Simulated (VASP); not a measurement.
# Yb (P6_3/mmc) in VASP: single point with LDA

Aim: the single point of Yb with LDA.

Everything below comes from runs of VASP 6.6.1. Logs are shortened: lines on timing, memory, paths and dates and some standing lists are left out, and cuts for length are marked.

### 1 The cell of the first run

It takes space group P6_3/mmc (No. 194, hexagonal). Conventional cell: a = 3.428 Å, b = 3.428 Å, c = 5.596 Å, α = 90.00°, β = 90.00°, γ = 120.00°. Yb (site symmetry -6m2) has 12 Yb at 3.43 Å within 4.5 Å.

This isn't the form of Yb at room conditions, which is fcc.

### 2 Single point, LDA

INCAR reads:

```
  PREC = Accurate
  ENCUT = 600
  EDIFF = 1E-6
  ISMEAR = 1
  SIGMA = 0.1
  LREAL = F
  LASPH = T
  NELM = 200
  ALGO = Normal
  ISIF = 2
  LWAVE = F
  LCHARG = F
  GGA = CA
  NBANDS = 31
  GGA_COMPAT = F
  LMAXMIX = 6
```

KPOINTS reads:

```
Automatic mesh
0
Gamma
  6 6 3
```

POSCAR reads:

```
Yb
1.0
    3.4280829236      0.0000000000      0.0000000000
   -1.7140414618      2.9688068982      0.0000000000
    0.0000000000      0.0000000000      5.5958712783
Yb
2
Direct
    0.3333333333      0.6666666667      0.2500000000
    0.6666666667      0.3333333333      0.7500000000
```

Potentials or basis: VASP PAW PBE potentials, release 64 (Yb).

On the command line:

```console
cat potpaw_PBE.64/Yb/POTCAR > POTCAR
mpirun -np 1 vasp_std > vasp.out
```

OUTCAR:

```text
PREC = Accurate
   ENCUT = 600
   EDIFF = 1E-6
   ISMEAR = 1
   LREAL = F
   LASPH = T
   NELM = 200
   ISIF = 2
   GGA = CA

 ion  position               nearest neighbor table
   1  0.333  0.667  0.250-   2 3.43   2 3.43   2 3.43   2 3.43   2 3.43   2 3.43
   2  0.667  0.333  0.750-   1 3.43   1 3.43   1 3.43   1 3.43   1 3.43   1 3.43

  LATTYP: Found a hexagonal cell.
 ALAT       =     3.4280829236
 C/A-ratio  =     1.6323617027

  Lattice vectors:

 A1 = (   3.4280829236,   0.0000000000,   0.0000000000)
 A2 = (  -1.7140414618,   2.9688068982,   0.0000000000)
 A3 = (   0.0000000000,   0.0000000000,   5.5958712783)

Analysis of symmetry for initial positions (statically):
=====================================================================
 Subroutine PRICEL returns:
 Original cell was already a primitive cell.

 Routine SETGRP: Setting up the symmetry group for a
 hexagonal supercell.

 Subroutine GETGRP returns: Found 24 space group operations
 (whereof 12 operations were pure point group operations)
 out of a pool of 24 trial point group operations.

The static configuration has the point symmetry D_3d.
 The point group associated with its full space group is D_6h.

Analysis of symmetry for dynamics (positions and initial velocities):
=====================================================================
 Subroutine PRICEL returns:
 Original cell was already a primitive cell.

 Routine SETGRP: Setting up the symmetry group for a
 hexagonal supercell.

 Subroutine GETGRP returns: Found 24 space group operations
 (whereof 12 operations were pure point group operations)
 out of a pool of 24 trial point group operations.

The dynamic configuration has the point symmetry D_3d.
 The point group associated with its full space group is D_6h.

 Subroutine INISYM returns: Found 24 space group operations
 (whereof 12 operations are pure point group operations),
 and found     1 'primitive' translations

----------------------------------------------------------------------------------------

                                     Primitive cell

  volume of cell :      56.9510

  direct lattice vectors                    reciprocal lattice vectors
     3.428082924  0.000000000  0.000000000     0.291708229  0.168417825  0.000000000
    -1.714041462  2.968806898  0.000000000     0.000000000  0.336835650  0.000000000
     0.000000000  0.000000000  5.595871278     0.000000000  0.000000000  0.178703181

  length of vectors
     3.428082924  3.428082924  5.595871278     0.336835650  0.336835650  0.178703181

  position of ions in fractional coordinates (direct lattice)
     0.333333333  0.666666667  0.250000000
     0.666666667  0.333333333  0.750000000

  ion indices of the primitive-cell ions
   primitive index   ion index
                 1           1
                 2           2

----------------------------------------------------------------------------------------

 KPOINTS: Automatic mesh

Automatic generation of k-mesh.
 Grid dimensions read from file:
 generate k-points for:    6    6    3

 Generating k-lattice:

  Cartesian coordinates                     Fractional coordinates (reciprocal lattice)
     0.048618038  0.028069637  0.000000000     0.166666667  0.000000000  0.000000000
     0.000000000  0.056139275  0.000000000     0.000000000  0.166666667  0.000000000
     0.000000000  0.000000000  0.059567727     0.000000000  0.000000000  0.333333333

  Length of vectors
     0.056139275  0.056139275  0.059567727

  Shift w.r.t. Gamma in fractional coordinates (k-lattice)
     0.000000000  0.000000000  0.000000000

 Subroutine IBZKPT returns following result:
 ===========================================

 Found     14 irreducible k-points:

 Following reciprocal coordinates:
            Coordinates               Weight
  0.000000  0.000000  0.000000      1.000000
  0.166667  0.000000  0.000000      6.000000
  0.333333  0.000000  0.000000      6.000000
  0.500000  0.000000  0.000000      3.000000
  0.166667  0.166667  0.000000      6.000000
  0.333333  0.166667  0.000000     12.000000
  0.333333  0.333333  0.000000      2.000000
  0.000000  0.000000  0.333333      2.000000
  0.166667  0.000000  0.333333     12.000000
  0.333333  0.000000  0.333333     12.000000
  0.500000  0.000000  0.333333      6.000000
  0.166667  0.166667  0.333333     12.000000
  0.333333  0.166667  0.333333     24.000000
  0.333333  0.333333  0.333333      4.000000
   k-points           NKPTS =     14   k-points in BZ     NKDIM =     14   number of bands    NBANDS=     31
   number of dos      NEDOS =    301   number of ions     NIONS =      2
   total plane-waves  NPLWV =  37632
   dimension x,y,z NGX =    28 NGY =   28 NGZ =   48
   dimension x,y,z NGXF=    56 NGYF=   56 NGZF=   96
   ions per type =               2
   NGX,Y,Z   is equivalent  to a cutoff of  13.58, 13.58, 14.26 a.u.
   NGXF,Y,Z  is equivalent  to a cutoff of  27.16, 27.16, 28.52 a.u.
 SYSTEM =  unknown system
   PREC   = accura    normal or accurate (medium, high low for compatibility)
   ISTART =      0    job   : 0-new  1-cont  2-samecut
   ICHARG =      2    charge: 1-file 2-atom 10-const
   ISPIN  =      1    spin polarized calculation?
   LNONCOLLINEAR =      F non collinear calculations
   LSORBIT =      F    spin-orbit coupling
   LASPH  =      T    aspherical Exc in radial PAW
   ENCUT  =  600.0 eV  44.10 Ry    6.64 a.u.   6.85  6.85 11.18*2*pi/ulx,y,z
   NELM   =    200;   NELMIN=  2; NELMDL= -5     # of ELM steps
   EDIFF  = 0.1E-05   stopping-criterion for ELM
   LREAL  =      F    real-space projection
   EDIFFG = 0.1E-04   stopping-criterion for IOM
   NSW    =      0    number of steps for IOM
   IBRION =     -1    ionic relax: 0-MD 1-quasi-New 2-CG
   NFREE  =      0    steps in history (QN), initial steepest desc. (CG)
   ISIF   =      2    stress and relaxation
   ISYM   =      2    0-nonsym 1-usesym 2-fastsym
   POTIM  = 0.5000    time-step for ionic-motion
   TEBEG  =    0.0;   TEEND  =   0.0 temperature during run
   PSTRESS=    0.0 pullay stress
   NELECT =      48.0000    total number of electrons
   NUPDOWN=      -1.0000    fix difference up-down
   EMIN   =  10.00;   EMAX   =-10.00  energy-range for DOS
   EFERMI =   0.00;   METHOD = LEGACY
   ISMEAR =     1;   SIGMA  =   0.10  broadening in eV -4-tet -1-fermi 0-gaus
   EFERMI_NEDOS =   21; number of points for ismear=-14 and -15
   IALGO  =     38    algorithm
   IMIX   =      4    mixing-type and parameters
     AMIX     =   0.40;   BMIX     =  1.00
     AMIX_MAG =   1.60;   BMIX_MAG =  1.00
  volume/ion in A,a.u.               =      28.48       192.16
  Fermi-wavevector in a.u.,A,eV,Ry     =   1.546399  2.922271 32.536293  2.391350
  Thomas-Fermi vector in A             =   2.651641
   LORBIT       =      0    0 simple, 1 ext, 2 COOP (PROOUT), +10 PAW based schemes
   GGA     = CA    functional components
   LHFCALC =     F    Hartree Fock is set to
   AEXX    =    0.0000 exact exchange contribution
   IVDW    =     0    specifies the selected vdW correction
   LEPSILON=     F    determine dielectric tensor
   LRPA    =     F    only Hartree local field effects (RPA)
 non-spin polarized calculation
 Methfessel and Paxton  Order N= 1 SIGMA  =   0.10
  energy-cutoff  :      600.00
  volume of cell :       56.95
 maximum number of plane-waves:      1926
 NGX is ok and might be reduce to    28

 number of electron      47.9999999 magnetization

 Free energy of the ion-electron system (eV)
  ---------------------------------------------------
  ext. energy  EPLUGINS =         0.00000000
  ---------------------------------------------------
  free energy    TOTEN  =        -8.36251641 eV

  energy without entropy =       -8.35925047  energy(sigma->0) =       -8.36142776

 E-fermi :   1.9612     XC(G=0): -10.8711

 val. band max:        1.9260012259   @ k =   0.3333   0.1667   0.0000
 cond. band min:       1.9748841799   @ k =   0.1667   0.1667   0.0000
 fundamental gap:      0.0488829539
 Fermi energy:         1.9611686296

 k-point     1 :       0.0000    0.0000    0.0000
  band No.  band energies     occupation
      1     -49.2484      2.00000
      2     -49.1981      2.00000
      3     -22.1530      2.00000
      4     -21.5051      2.00000
      5     -21.5051      2.00000
      6     -21.4142      2.00000
[... 23 lines left out ...]
     30       5.7296      0.00000
     31       6.6210      0.00000

 k-point     2 :       0.1667    0.0000    0.0000
  band No.  band energies     occupation
      1     -49.2371      2.00000
      2     -49.1928      2.00000
      3     -22.0897      2.00000
      4     -21.6500      2.00000
      5     -21.5572      2.00000
      6     -21.5493      2.00000
[... 23 lines left out ...]
     30       5.8647      0.00000
     31       5.9722      0.00000

 k-point     3 :       0.3333    0.0000    0.0000
  band No.  band energies     occupation
      1     -49.2128      2.00000
      2     -49.1839      2.00000
      3     -21.9376      2.00000
      4     -21.9366      2.00000
      5     -21.8310      2.00000
      6     -21.6318      2.00000
[... 23 lines left out ...]
     30       7.3873      0.00000
     31       7.7321      0.00000

 k-point     4 :       0.5000    0.0000    0.0000
  band No.  band energies     occupation
      1     -49.1983      2.00000
      2     -49.1817      2.00000
      3     -22.0788      2.00000
      4     -21.9590      2.00000
      5     -21.8237      2.00000
      6     -21.6712      2.00000
[... 23 lines left out ...]
     30       9.3790      0.00000
     31       9.7076      0.00000

 k-point     5 :       0.1667    0.1667    0.0000
  band No.  band energies     occupation
      1     -49.2193      2.00000
      2     -49.1857      2.00000
      3     -21.9803      2.00000
      4     -21.8050      2.00000
      5     -21.7965      2.00000
      6     -21.6031      2.00000
[... 23 lines left out ...]
     30       6.4848      0.00000
     31       7.1666      0.00000

 k-point     6 :       0.3333    0.1667    0.0000
  band No.  band energies     occupation
      1     -49.1983      2.00000
      2     -49.1817      2.00000
      3     -22.0040      2.00000
      4     -21.9055      2.00000
      5     -21.8262      2.00000
      6     -21.7273      2.00000
[... 23 lines left out ...]
     30       7.7855      0.00000
     31       8.4162      0.00000

 k-point     7 :       0.3333    0.3333    0.0000
  band No.  band energies     occupation
      1     -49.1858      2.00000
      2     -49.1858      2.00000
      3     -21.9578      2.00000
      4     -21.8544      2.00000
      5     -21.8544      2.00000
      6     -21.7351      2.00000
[... 23 lines left out ...]
     30       8.0626      0.00000
     31       8.0626      0.00000

 k-point     8 :       0.0000    0.0000    0.3333
  band No.  band energies     occupation
      1     -49.2359      2.00000
      2     -49.2107      2.00000
      3     -21.9785      2.00000
      4     -21.6099      2.00000
      5     -21.4811      2.00000
      6     -21.4811      2.00000
[... 23 lines left out ...]
     30       5.2339      0.00000
     31       7.6523      0.00000

 k-point     9 :       0.1667    0.0000    0.3333
  band No.  band energies     occupation
      1     -49.2261      2.00000
      2     -49.2039      2.00000
      3     -21.9595      2.00000
      4     -21.6926      2.00000
      5     -21.5983      2.00000
      6     -21.5199      2.00000
[... 23 lines left out ...]
     30       5.7921      0.00000
     31       7.4077      0.00000

 k-point    10 :       0.3333    0.0000    0.3333
  band No.  band energies     occupation
      1     -49.2056      2.00000
      2     -49.1911      2.00000
      3     -22.0256      2.00000
      4     -21.9385      2.00000
      5     -21.7095      2.00000
      6     -21.5941      2.00000
[... 23 lines left out ...]
     30       7.0394      0.00000
     31       7.7113      0.00000

 k-point    11 :       0.5000    0.0000    0.3333
  band No.  band energies     occupation
      1     -49.1941      2.00000
      2     -49.1858      2.00000
      3     -22.1283      2.00000
      4     -22.0609      2.00000
      5     -21.6808      2.00000
      6     -21.6301      2.00000
[... 23 lines left out ...]
     30       7.5379      0.00000
     31       9.0645      0.00000

 k-point    12 :       0.1667    0.1667    0.3333
  band No.  band energies     occupation
      1     -49.2109      2.00000
      2     -49.1941      2.00000
      3     -21.9706      2.00000
      4     -21.8617      2.00000
      5     -21.6857      2.00000
      6     -21.6219      2.00000
[... 23 lines left out ...]
     30       6.4370      0.00000
     31       7.7179      0.00000

 k-point    13 :       0.3333    0.1667    0.3333
  band No.  band energies     occupation
      1     -49.1942      2.00000
      2     -49.1858      2.00000
      3     -22.0569      2.00000
      4     -22.0050      2.00000
      5     -21.7498      2.00000
      6     -21.6729      2.00000
[... 23 lines left out ...]
     30       6.9976      0.00000
     31       8.3203      0.00000

 k-point    14 :       0.3333    0.3333    0.3333
  band No.  band energies     occupation
      1     -49.1858      2.00000
      2     -49.1858      2.00000
      3     -21.9720      2.00000
      4     -21.9720      2.00000
      5     -21.9032      2.00000
      6     -21.7919      2.00000
[... 23 lines left out ...]
     30       7.0200      0.00000
     31       8.6667      0.00000

------------------------ aborting loop because EDIFF is reached ----------------------------------------

  FORCE on cell =-STRESS in cart. coord.  units (eV):
  Direction    XX          YY          ZZ          XY          YZ          ZX
  --------------------------------------------------------------------------------------
  -------------------------------------------------------------------------------------
  Total        0.2614446      0.2614446      0.0486467      0.0000000     -0.0000000      0.0000000
  in kB        7.3551113      7.3551113      1.3685559      0.0000000     -0.0000000      0.0000000
  external PRESSURE =       5.3595929 kB  Pullay stress =       0.0000000 kB

 VOLUME and BASIS-vectors are now :
 -----------------------------------------------------------------------------
  energy-cutoff  :      600.00
  volume of cell :       56.95
      direct lattice vectors                 reciprocal lattice vectors
     3.428082924  0.000000000  0.000000000     0.291708229  0.168417825  0.000000000
    -1.714041462  2.968806898  0.000000000     0.000000000  0.336835650  0.000000000
     0.000000000  0.000000000  5.595871278     0.000000000  0.000000000  0.178703181

 POSITION                                       TOTAL-FORCE (eV/Angst)
 -----------------------------------------------------------------------------------
     -0.00000      1.97920      1.39897        -0.000000      0.000000      0.000000
      1.71404      0.98960      4.19690         0.000000      0.000000      0.000000
 -----------------------------------------------------------------------------------
    total drift:                               -0.000000      0.000000     -0.000000

  FREE ENERGIE OF THE ION-ELECTRON SYSTEM (eV)
  ---------------------------------------------------
  free  energy   TOTEN  =        -8.3625164105 eV

  energy  without entropy=       -8.3592504668  energy(sigma->0) =       -8.36142776
```

Run time: 2.3 min. Hardware: 1 thread of Intel Xeon 8481C, shared host; peak memory 0.18 GiB.

What came out:

```yaml
Free_energy: -8.3625 eV
Pressure: 0.5 GPa
Band_gap_on_the_k_mesh: zero (bands 24 and 25 overlap by 0.35 eV)
```

Stress tensor (GPa, compression positive):
```
0.74 0.00 0.00
0.00 0.74 0.00
0.00 0.00 0.14
```

Levels at points of the mesh, in eV from the Fermi level:
```tsv
k point	band 21	band 22	band 23	band 24	band 25	band 26	band 27	band 28
(0.00, 0.00, 0.00)	-0.32	-0.32	-0.28	-0.28	1.26	3.03	3.03	3.03
(0.50, 0.00, 0.00)	-0.36	-0.33	-0.32	-0.29	-0.17	0.58	2.21	2.80
```

Caveat: the k points lie up to 0.37 Å⁻¹ apart; the PAW data sets were made with another functional, which shifts forces and pressure a little; spin-orbit coupling is left out, which moves the levels of the heavy elements.

The gap in the log of VASP goes by the Fermi energy; the results here count the filled bands.